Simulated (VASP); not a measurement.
# Cr (I4/mmm) in VASP: a series of runs

Runs on Cr. Level: PBE. Tasks: single point.

Program: VASP 6.6.1. These are calculated values, not measurements. Logs are shortened: lines on timing, memory, paths and dates and some standing lists are left out, and cuts for length are marked.

**1. The cell of the first run**

It takes space group I4/mmm (No. 139, tetragonal). The conventional cell has a = 3.115 Å, b = 3.115 Å, c = 2.884 Å, α = 90.00°, β = 90.00°, γ = 90.00°. Cr (site symmetry 4/mmm) has 14 Cr at 2.63 to 3.11 Å within 3.5 Å.

**2. Single point, PBE (strain +0.080 along x and y, +0.000 along z)**

INCAR reads:

```
PREC = Accurate ; ENCUT = 520
EDIFF = 1E-6 ; ISMEAR = 0
SIGMA = 0.15 ; LREAL = F
LASPH = T ; NELM = 60
ALGO = Fast ; ISIF = 2
LWAVE = F ; LCHARG = F
GGA = PE ; NBANDS = 12
```

KPOINTS reads:

```
regular mesh
0
Gamma
  24 24 24
```

POSCAR reads:

```
Cr
1.0
   -1.5573060000      1.5573060000      1.4419500000
    1.5573060000     -1.5573060000      1.4419500000
    1.5573060000      1.5573060000     -1.4419500000
Cr
1
Direct
    0.0000000000      0.0000000000      0.0000000000
```

Potentials or basis: VASP PAW PBE potentials, release 64 (Cr_pv).

Started as:

```bash
> cat potpaw_PBE.64/Cr_pv/POTCAR > POTCAR
> mpirun -np 1 vasp_std > vasp.out
```

OUTCAR:

```text
PREC = Accurate
   ENCUT = 520
   EDIFF = 1E-6
   ISMEAR = 0
   LREAL = F
   LASPH = T
   NELM = 60
   ISIF = 2
   GGA = PE

 ion  position               nearest neighbor table
   1  0.000  0.000  0.000-

  LATTYP: Found a body centered tetragonal cell.
 ALAT       =     3.1146120000
 C/A-ratio  =     0.9259259259

  Lattice vectors:

 A1 = (  -1.5573060000,   1.5573060000,   1.4419500000)
 A2 = (   1.5573060000,  -1.5573060000,   1.4419500000)
 A3 = (   1.5573060000,   1.5573060000,  -1.4419500000)

Analysis of symmetry for initial positions (statically):
=====================================================================
 Subroutine PRICEL returns:
 Original cell was already a primitive cell.

 Routine SETGRP: Setting up the symmetry group for a
 body centered tetragonal supercell.

 Subroutine GETGRP returns: Found 16 space group operations
 (whereof 16 operations were pure point group operations)
 out of a pool of 16 trial point group operations.

The static configuration has the point symmetry D_4h.

Analysis of symmetry for dynamics (positions and initial velocities):
=====================================================================
 Subroutine PRICEL returns:
 Original cell was already a primitive cell.

 Routine SETGRP: Setting up the symmetry group for a
 body centered tetragonal supercell.

 Subroutine GETGRP returns: Found 16 space group operations
 (whereof 16 operations were pure point group operations)
 out of a pool of 16 trial point group operations.

The dynamic configuration has the point symmetry D_4h.

 Subroutine INISYM returns: Found 16 space group operations
 (whereof 16 operations are pure point group operations),
 and found     1 'primitive' translations

----------------------------------------------------------------------------------------

                                     Primitive cell

  volume of cell :      13.9881

  direct lattice vectors                    reciprocal lattice vectors
    -1.557306000  1.557306000  1.441950000     0.000000000  0.321067279  0.346752661
     1.557306000 -1.557306000  1.441950000     0.321067279  0.000000000  0.346752661
     1.557306000  1.557306000 -1.441950000     0.321067279  0.321067279  0.000000000

  length of vectors
     2.632417854  2.632417854  2.632417854     0.472569155  0.472569155  0.454057700

  position of ions in fractional coordinates (direct lattice)
     0.000000000  0.000000000  0.000000000

  ion indices of the primitive-cell ions
[... 81 lines left out ...]
   ISYM   =      2    0-nonsym 1-usesym 2-fastsym
   POTIM  = 0.5000    time-step for ionic-motion
   TEBEG  =    0.0;   TEEND  =   0.0 temperature during run
   PSTRESS=    0.0 pullay stress
   NELECT =      12.0000    total number of electrons
   NUPDOWN=      -1.0000    fix difference up-down
   EMIN   =  10.00;   EMAX   =-10.00  energy-range for DOS
   EFERMI =   0.00;   METHOD = LEGACY
   ISMEAR =     0;   SIGMA  =   0.15  broadening in eV -4-tet -1-fermi 0-gaus
   EFERMI_NEDOS =   21; number of points for ismear=-14 and -15
   IALGO  =     68    algorithm
   IMIX   =      4    mixing-type and parameters
     AMIX     =   0.40;   BMIX     =  1.00
     AMIX_MAG =   1.60;   BMIX_MAG =  1.00
  volume/ion in A,a.u.               =      13.99        94.40
  Fermi-wavevector in a.u.,A,eV,Ry     =   1.555545  2.939554 32.922287  2.419720
  Thomas-Fermi vector in A             =   2.659470
   LORBIT       =      0    0 simple, 1 ext, 2 COOP (PROOUT), +10 PAW based schemes
   GGA     = PE    functional components
   LHFCALC =     F    Hartree Fock is set to
   AEXX    =    0.0000 exact exchange contribution
   IVDW    =     0    specifies the selected vdW correction
   LEPSILON=     F    determine dielectric tensor
   LRPA    =     F    only Hartree local field effects (RPA)
 non-spin polarized calculation
 RMM-DIIS sequential band-by-band and
 Gauss-broadening in eV      SIGMA  =   0.15
  energy-cutoff  :      520.00
  volume of cell :       13.99
 maximum number of plane-waves:       396
   NGX =  9   NGY =  9   NGZ =  9

 number of electron      12.0000002 magnetization

 Free energy of the ion-electron system (eV)
  ---------------------------------------------------
  ext. energy  EPLUGINS =         0.00000000
  ---------------------------------------------------
  free energy    TOTEN  =        -9.18377709 eV

  energy without entropy =       -9.17320395  energy(sigma->0) =       -9.17849052

 E-fermi :   8.4556     XC(G=0): -12.5974

 val. band max:        8.4552021690   @ k =  -0.0417   0.4167   0.0417
 cond. band min:       8.4576987277   @ k =  -0.3750   0.3750   0.2083
 fundamental gap:      0.0024965587
 Fermi energy:         8.4556120799

 k-point     1 :       0.0000    0.0000    0.0000
  band No.  band energies     occupation
      1     -34.4866      2.00000
      2     -34.4866      2.00000
      3     -34.4428      2.00000
      4       1.3449      2.00000
      5       7.4412      2.00000
      6       7.9667      2.00000
      7       7.9667      2.00000
      8       9.0634      0.00000
      9       9.5832      0.00000
     10      15.4997      0.00000
     11      28.7184      0.00000
     12      28.7184      0.00000
[... 331 lines left out ...]
 k-point    24 :       0.4583    0.0417    0.0000
  band No.  band energies     occupation
      1     -34.9495      2.00000
      2     -34.6546      2.00000
      3     -34.4872      2.00000
      4       4.9416      2.00000
      5       6.4215      2.00000
      6       9.0505      0.00000
      7       9.4312      0.00000
      8       9.9635      0.00000
      9      10.7674      0.00000
     10      15.4836      0.00000
     11      16.6663      0.00000
     12      23.6914      0.00000

 [... further k-points ...]

------------------------ aborting loop because EDIFF is reached ----------------------------------------

  FORCE on cell =-STRESS in cart. coord.  units (eV):
  Direction    XX          YY          ZZ          XY          YZ          ZX
  --------------------------------------------------------------------------------------
  -------------------------------------------------------------------------------------
  Total       -3.2843241     -3.2843241     -1.8412246      0.0000000      0.0000000      0.0000000
  in kB     -376.1824071   -376.1824071   -210.8915842      0.0000000      0.0000000      0.0000000
  external PRESSURE =    -321.0854661 kB  Pullay stress =       0.0000000 kB

 VOLUME and BASIS-vectors are now :
 -----------------------------------------------------------------------------
  energy-cutoff  :      520.00
  volume of cell :       13.99
      direct lattice vectors                 reciprocal lattice vectors
    -1.557306000  1.557306000  1.441950000     0.000000000  0.321067279  0.346752661
     1.557306000 -1.557306000  1.441950000     0.321067279  0.000000000  0.346752661
     1.557306000  1.557306000 -1.441950000     0.321067279  0.321067279  0.000000000

 POSITION                                       TOTAL-FORCE (eV/Angst)
 -----------------------------------------------------------------------------------
      0.00000      0.00000      0.00000         0.000000     -0.000000     -0.000000
 -----------------------------------------------------------------------------------
    total drift:                                0.000000     -0.000000      0.000000

  FREE ENERGIE OF THE ION-ELECTRON SYSTEM (eV)
  ---------------------------------------------------
  free  energy   TOTEN  =        -9.1837770910 eV

  energy  without entropy=       -9.1732039492  energy(sigma->0) =       -9.17849052
```

OSZICAR:

```text
N       E                     dE             d eps       ncg     rms          rms(c)
DAV:   1     0.822347460439E+02    0.82235E+02   -0.71761E+03 25636   0.115E+03
DAV:   2    -0.975187157208E+01   -0.91987E+02   -0.88860E+02 25880   0.293E+02
DAV:   3    -0.110803062644E+02   -0.13284E+01   -0.13199E+01 29260   0.424E+01
DAV:   4    -0.110883517537E+02   -0.80455E-02   -0.80453E-02 27440   0.332E+00
DAV:   5    -0.110884628890E+02   -0.11114E-03   -0.11114E-03 28392   0.359E-01    0.110E+01
RMM:   6    -0.923025301222E+01    0.18582E+01   -0.59509E+00 27024   0.278E+01    0.244E+00
RMM:   7    -0.919344371008E+01    0.36809E-01   -0.18125E-01 28114   0.497E+00    0.123E+00
RMM:   8    -0.918527933812E+01    0.81644E-02   -0.15884E-02 29379   0.109E+00    0.337E-01
RMM:   9    -0.918376455513E+01    0.15148E-02   -0.53726E-03 29061   0.915E-01    0.360E-02
RMM:  10    -0.918378378883E+01   -0.19234E-04   -0.17838E-04 30020   0.203E-01    0.185E-02
RMM:  11    -0.918377608989E+01    0.76989E-05   -0.46167E-05 30465   0.107E-01    0.663E-03
RMM:  12    -0.918377666955E+01   -0.57966E-06   -0.11370E-05 28855   0.516E-02    0.187E-03
RMM:  13    -0.918377709097E+01   -0.42141E-06   -0.24859E-06 20287   0.222E-02
   1 F= -.91837771E+01 E0= -.91784905E+01  d E =-.105731E-01
```

It took 65 s on 1 thread of Intel Xeon Platinum 8559C (Emerald Rapids), shared host; peak memory 0.27 GiB.

What came out:

```
Free energy            : -9.1838 eV
Pressure               : -32.1 GPa
Band gap on the k mesh : zero (band 6 reaches 10.29 eV, above the bottom of band 7 at 7.85 eV)
```

Stress tensor (GPa, compression positive):
```
-37.62   0.00   0.00
  0.00 -37.62   0.00
  0.00   0.00 -21.09
```

Caveat: the cell differs from its parent crystal (strain +0.080 along x and y, +0.000 along z); the run has no spin polarisation. Spin polarisation is off, so any magnetic state and its effect on volume and gap are missing.

**3. Single point, PBE (strain -0.080 along x and y, +0.000 along z)**

INCAR reads:

```
SYSTEM = Cr
PREC     = Accurate       ! precision mode
ENCUT    = 520            ! plane-wave cutoff, eV
EDIFF    = 1E-6           ! SCF threshold, eV
ISMEAR   = 0              ! smearing method
SIGMA    = 0.15           ! smearing width, eV
LREAL    = .FALSE.        ! projectors in reciprocal space
LASPH    = .TRUE.         ! aspherical terms in the spheres
NELM     = 80             ! most SCF steps
ALGO     = Normal         ! electronic algorithm
ISIF     = 2              ! what is computed and relaxed
LWAVE    = .FALSE.        ! write WAVECAR
LCHARG   = .TRUE.         ! write CHGCAR
GGA      = PE             ! functional
LELF     = .TRUE.         ! ELF
LVHAR    = .TRUE.       
NBANDS   = 12             ! bands
```

KPOINTS reads:

```
Automatic mesh
0
G
  24 24 24
  0 0 0
```

POSCAR reads:

```
Cr
1.0
   -1.3265940000      1.3265940000      1.4419500000
    1.3265940000     -1.3265940000      1.4419500000
    1.3265940000      1.3265940000     -1.4419500000
Cr
1
Direct
    0.0000000000      0.0000000000      0.0000000000
```

Potentials or basis: VASP PAW PBE potentials, release 64 (Cr_pv).

Started as:

```bash
> cat potpaw_PBE.64/Cr_pv/POTCAR > POTCAR
> mpirun -np 1 vasp_std > vasp.out
```

Run time: 44 s. Hardware: 1 thread of Intel Xeon Platinum 8559C (Emerald Rapids), shared host; peak memory 0.23 GiB.

Results (log left out):

```yaml
Free_energy: -9.2874 eV
Pressure: 44.5 GPa
Band_gap_on_the_k_mesh: zero (band 6 reaches 15.75 eV, above the bottom of band 7 at 12.05 eV)
```

Stress tensor (GPa, compression positive):
```
56.41  0.00  0.00
 0.00 56.41  0.00
 0.00  0.00 20.83
```

Levels at points of the mesh, in eV from the Fermi level:
```tsv
k point	band 2	band 3	band 4	band 5	band 6	band 7	band 8	band 9	band 10	band 11
(0.00, 0.00, 0.00)	-42.53	-42.53	-8.31	-1.31	-1.31	-0.56	0.83	1.65	7.19	22.06
(0.50, 0.00, 0.00)	-42.91	-42.55	-5.09	-2.61	0.78	1.25	1.88	3.30	7.19	11.33
(0.50, 0.50, 0.00)	-43.02	-42.62	-5.25	-3.55	1.89	2.04	2.10	3.45	7.19	12.16
(0.50, 0.50, 0.50)	-43.37	-43.37	-5.35	-5.04	2.79	2.98	2.98	7.19	9.77	12.95
```

Caveat: the cell differs from its parent crystal (strain -0.080 along x and y, +0.000 along z); the run has no spin polarisation. Spin polarisation is off, so any magnetic state and its effect on volume and gap are missing.
